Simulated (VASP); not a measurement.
Write the native input for VASP 6.6.1 that does the following.

| Property | Result |
| --- | --- |
| Task | single point |
| Functional | PBE |
| Potentials or basis | VASP PAW PBE potentials, release 64 (Sm, Fe, As, O) |
| Cutoff | 600 eV |
| k mesh | 8 × 8 × 4 |
| Occupations | gaussian, width 0.05 eV |
| Spin | no spin polarisation |
| Dipole correction | no |
| Further INCAR settings | ALGO = Normal; EDIFF = 1e-06; NBANDS = 45 |

The structure of SmFeAsO lies in POSCAR:

```
SmFeAsO
1.0
    3.9639547366      0.0000000000      0.0000000000
    0.0000000000      3.9639547366      0.0000000000
    0.0000000000      0.0000000000      8.4016173672
Sm Fe As O
2 2 2 2
Direct
    0.5000000000      0.0000000000      0.1376425149
    0.0000000000      0.5000000000      0.8623574851
    0.0000000000      0.0000000000      0.5000000000
    0.5000000000      0.5000000000      0.5000000000
    0.5000000000      0.0000000000      0.6432923878
    0.0000000000      0.5000000000      0.3567076122
    0.0000000000      0.0000000000      0.0000000000
    0.5000000000      0.5000000000      0.0000000000
```

One way to write it, as run:

INCAR

```
ALGO     = Normal         # electronic algorithm
EDIFF    = 1E-6           # SCF threshold, eV
ENCUT    = 600            # plane-wave cutoff, eV
GGA      = PE             # functional
GGA_COMPAT= F            
ISIF     = 2              # what is computed and relaxed
ISMEAR   = 0              # smearing method
LASPH    = T              # aspherical terms in the spheres
LCHARG   = F              # write CHGCAR
LMAXMIX  = 6              # l up to which the mixer works
LREAL    = F              # projectors in reciprocal space
LWAVE    = F              # write WAVECAR
NBANDS   = 45             # bands
NELM     = 200            # most SCF steps
PREC     = Accurate       # precision mode
SIGMA    = 0.05           # smearing width, eV
```

KPOINTS

```
k-points
0
Gamma
  8 8 4
```

Potentials or basis: VASP PAW PBE potentials, release 64 (Sm, Fe, As, O).

The run is started by

```console
$ cat potpaw_PBE.64/Sm/POTCAR potpaw_PBE.64/Fe/POTCAR potpaw_PBE.64/As/POTCAR potpaw_PBE.64/O/POTCAR > POTCAR
$ mpirun -np 1 vasp_std > vasp.out
```

It gave:

```yaml
Pressure: -4.1 GPa
Largest_force: 0.244 eV/Å
Band_gap_on_the_k_mesh: zero (bands 35 and 36 overlap by 0.18 eV)
```

Caveat: the cell stands under tension; spin-orbit coupling is left out, which moves the levels of the heavy elements; the run has no spin polarisation; semilocal functionals describe open f shells poorly, which spoils levels, moments and volumes.

Wall time 27 min on 1 thread of Intel(R) Xeon(R) Platinum 8259CL CPU @ 2.50GHz (Skylake/Cascade Lake), on a shared host, peak memory 0.5 GiB.
